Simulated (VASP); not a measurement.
**FrBr: single point with PBE**

The system is FrBr.

```xyz
2
Lattice="0.0000 4.2025 4.2025 4.2025 0.0000 4.2025 4.2025 4.2025 0.0000" Properties=species:S:1:pos:R:3 pbc="T T T"
Fr    0.0000    0.0000    0.0000
Br    2.1013    2.1013    2.1013
```

```
Program                : VASP 6.6.1
Task                   : single point
Functional             : PBE
Potentials or basis    : VASP PAW PBE potentials, release 64 (Fr_sv, Br)
Cutoff                 : 500 eV
k mesh                 : 4 × 4 × 4
Occupations            : gaussian, width 0.05 eV
Spin                   : no spin polarisation
Dipole correction      : no
Further INCAR settings : ALGO = Normal; EDIFF = 1e-06; NBANDS = 15
```

- Pressure: -0.1 GPa
- Band gap on the k mesh: 3.61 eV (least direct gap 3.82 eV)

Levels at points of the mesh, in eV from the valence-band top:
```tsv
k point	band 4	band 5	band 6	band 7	band 8	band 9	band 10	band 11	band 12	band 13
(0.00, 0.00, 0.00)	-5.46	-5.46	-0.21	-0.21	-0.21	3.61	7.18	7.18	7.87	7.87
(0.50, 0.00, 0.00)	-5.49	-5.49	-0.24	-0.12	-0.12	5.40	6.03	6.91	6.91	8.13
(0.50, 0.50, 0.00)	-5.53	-5.43	-0.41	0.00	0.00	5.53	5.86	7.41	7.90	8.08
```

Wall time 20 s on 1 thread of Intel(R) Xeon(R) 6975P-C (Granite Rapids), with other jobs on the host, peak memory 0.32 GiB.

Caveat: spin-orbit coupling is left out, which moves the levels of the heavy elements. A k mesh can miss the band edges.
